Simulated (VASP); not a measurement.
Input of a VASP 6.6.1 run:

The input INCAR:

```
ALGO = Normal
EDIFF = 1E-7
EDIFFG = -0.08
ENCUT = 600
GGA = PE
GGA_COMPAT = F
IBRION = 2
ISIF = 3
ISMEAR = 0
LASPH = T
LCHARG = F
LREAL = F
LWAVE = F
NELM = 120
NELMIN = 4
NSW = 36
PREC = Accurate
SIGMA = 0.2
```

File KPOINTS:

```
k-points
0
Gamma
  4 4 4
```

The input POSCAR:

```
Al4N3
1.0
    4.2275626400      0.0000000000      0.0000000000
    0.0000000000      4.2275626400      0.0000000000
    0.0000000000      0.0000000000      4.2275626400
Al N
4 3
Direct
    0.5000000000      0.5000000000      0.5000000000
    0.5000000000      0.0000000000      0.0000000000
    0.0000000000      0.5000000000      0.0000000000
    0.0000000000      0.0000000000      0.5000000000
    0.5000000000      0.5000000000      0.0000000000
    0.0000000000      0.5000000000      0.5000000000
    0.5000000000      0.0000000000      0.5000000000
```

Potentials or basis: VASP PAW PBE potentials, release 64 (Al, N).

Run with:

```sh
$ cat potpaw_PBE.64/Al/POTCAR potpaw_PBE.64/N/POTCAR > POTCAR
$ mpirun -np 1 vasp_std > vasp.out
```

(1) What does it give for the space group after relaxing (to 0.1 Å)?

(2) Estimate the relaxed volume.

Answers

(1) Pm-3m (No. 221).

(2) 9.83 Å³/atom.

Caveat: the k points lie up to 0.38 Å⁻¹ apart in the final cell, too coarse for converged energies and pressures of a metal; an odd number of electrons without spin polarisation forces a metal; a magnetic or distorted state may lie lower.

The PBE cell relaxation behind this (7 atoms in its input) took 64 s of wall time on one MPI rank of Intel Xeon 8481C. The host was shared, so the time is rough.
